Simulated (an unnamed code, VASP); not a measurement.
# Two plane-wave programs on SnGe5

```
CELL_PARAMETERS angstrom
3.31266 0.00000 0.00000
0.00000 3.70542 0.00000
0.00000 0.00000 10.17425
ATOMIC_POSITIONS crystal
Sn 0.00000 0.00000 0.50000
Ge 0.00000 0.00000 0.16186
Ge 0.50000 0.50000 0.30201
Ge 0.50000 0.50000 0.69799
Ge 0.00000 0.00000 0.83814
Ge 0.50000 0.50000 0.00000
```

Alike in both runs: functional PBE; k mesh 12 × 10 × 4; occupations gaussian, width 0.1 eV; no spin polarisation.

The unnamed code relaxed the structure, and its values are those at the end. VASP's run is a single point on that final structure, the one shown.

```csv
,VASP,unnamed code
version,VASP 6.6.1,unnamed code
potentials or method,"VASP PAW PBE potentials, release 64 (Sn_d, Ge_d)","scalar-relativistic, plane waves, PAW"
plane-wave cutoff (eV),520,420
valence electrons in the cell,84,84
```

```tsv
	VASP	unnamed code	unnamed code less VASP
gap on the k mesh at the Fermi level (eV)	none	none	-
pressure (GPa)	0.0	0.0	-0.02
```

A gap of «none» marks a metal or a gap that the smearing closes. With one functional, cell and mesh, what is left measures potentials, basis and numerics.

Cost of the runs:

|  | unnamed code | VASP |
| --- | --- | --- |
| wall time | 7.1 min | not given |
| run on | 1 thread | 1 core |
| processor | Intel Xeon 6975P-C (Granite Rapids) | Intel Xeon 8259CL |
| launch command | `dft run input.yaml --threads 1 --pin off --max-ram 2560MiB --backend cpu --events-out ev --progress --plain --runs-dir out` | `mpirun -np 1 vasp_std > vasp.out` |

Each run was timed once on a host shared with other jobs, which can slow it. The unnamed code's time covers its whole relaxation, of 16 steps. The unnamed code was a development build. These times show the scale of the cost.
